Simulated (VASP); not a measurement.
Input of a VASP 6.6.1 run:

Contents of INCAR:

```
PREC     = Accurate       # precision mode
ENCUT    = 500            # plane-wave cutoff, eV
EDIFF    = 1E-6           # SCF threshold, eV
ISMEAR   = 0              # smearing method
SIGMA    = 0.15           # smearing width, eV
LREAL    = F              # projectors in reciprocal space
LASPH    = T              # aspherical terms in the spheres
NELM     = 120            # most SCF steps
ALGO     = Normal         # electronic algorithm
ISIF     = 2              # what is computed and relaxed
LWAVE    = F              # write WAVECAR
LCHARG   = F              # write CHGCAR
GGA      = PE             # functional
NBANDS   = 23             # bands
GGA_COMPAT= F
```

File KPOINTS:

```
regular mesh
0
Gamma
  4 4 4
```

The input POSCAR:

```
InGaSe
1.0
    3.0714976006     -2.8724703993      0.0069033309
    3.0714976006      2.8724703993      0.0069033309
   -1.7990134303      0.0000000000      4.7480606677
In Ga Se
1 1 1
Direct
    0.5000000000      0.5000000000      0.5000000000
    0.0000000000      0.0000000000      0.5000000000
    0.0000000000      0.0000000000      0.0000000000
```

Potentials or basis: VASP PAW PBE potentials, release 64 (In_d, Ga_d, Se).

Run with:

```sh
$ cat potpaw_PBE.64/In_d/POTCAR potpaw_PBE.64/Ga_d/POTCAR potpaw_PBE.64/Se/POTCAR > POTCAR
$ mpirun -np 1 vasp_std > vasp.out
```

**Question.** Estimate the band gap on the k mesh.

**Answer.** Zero (bands 16 and 17 overlap by 2.09 eV).

**Question.** Predict the pressure.

**Answer.** 0.5 GPa.

Stress tensor (GPa, compression positive):
```
 0.63  0.00 -0.05
 0.00  0.25  0.00
-0.05  0.00  0.66
```

Caveat: the k points lie up to 0.39 Å⁻¹ apart, too coarse for converged energies and pressures of a metal; spin-orbit coupling is left out, which moves the levels of the heavy elements.

Run time: the PBE single point behind this (3 atoms in its input) needed 64 s on one MPI rank of AMD EPYC (Zen 3). The host was shared with other jobs, which can slow a run.
